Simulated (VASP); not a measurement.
A run of VASP 6.6.1 is set up as follows.

The input INCAR:

```
ALGO = Fast
EDIFF = 1E-7
ENCUT = 520
GGA = PE
ISIF = 2
ISMEAR = 0
LASPH = True
LCHARG = False
LREAL = False
LWAVE = False
NBANDS = 29
NELM = 60
PREC = Accurate
SIGMA = 0.1
```

KPOINTS

```
k-points
0
Gamma
  6 6 6
```

Contents of POSCAR:

```
SnBi2
1.0
   -2.0866501860      2.0866501860      5.2904481251
    2.0866501860     -2.0866501860      5.2904481251
    2.0866501860      2.0866501860     -5.2904481251
Sn Bi
1 2
Direct
    0.0000000000      0.0000000000      0.0000000000
    0.6664785415      0.6664785415      0.0000000000
    0.3335214585      0.3335214585      0.0000000000
```

Potentials or basis: VASP PAW PBE potentials, release 64 (Sn_d, Bi_d).

The run is started by

```sh
$ cat potpaw_PBE.64/Sn_d/POTCAR potpaw_PBE.64/Bi_d/POTCAR > POTCAR
$ mpirun -np 1 vasp_std > vasp.out
```

Task: Estimate the band gap on the k mesh.

Result: Zero (bands 22 and 23 overlap by 4.01 eV).

Task: Predict the pressure.

Result: 0.0 GPa.

Task: What does it give for the largest force?

Result: 0.019 eV/Å.

Stress tensor (GPa, compression positive):
```
-0.02  0.00  0.00
 0.00 -0.02  0.00
 0.00  0.00  0.13
```

Caveat: spin-orbit coupling is left out, which moves the levels of the heavy elements.

Run time: the PBE single point behind this (3 atoms in its input) took 2.5 min on one MPI rank of Intel Xeon (Emerald Rapids). The host was shared, so the time is rough.
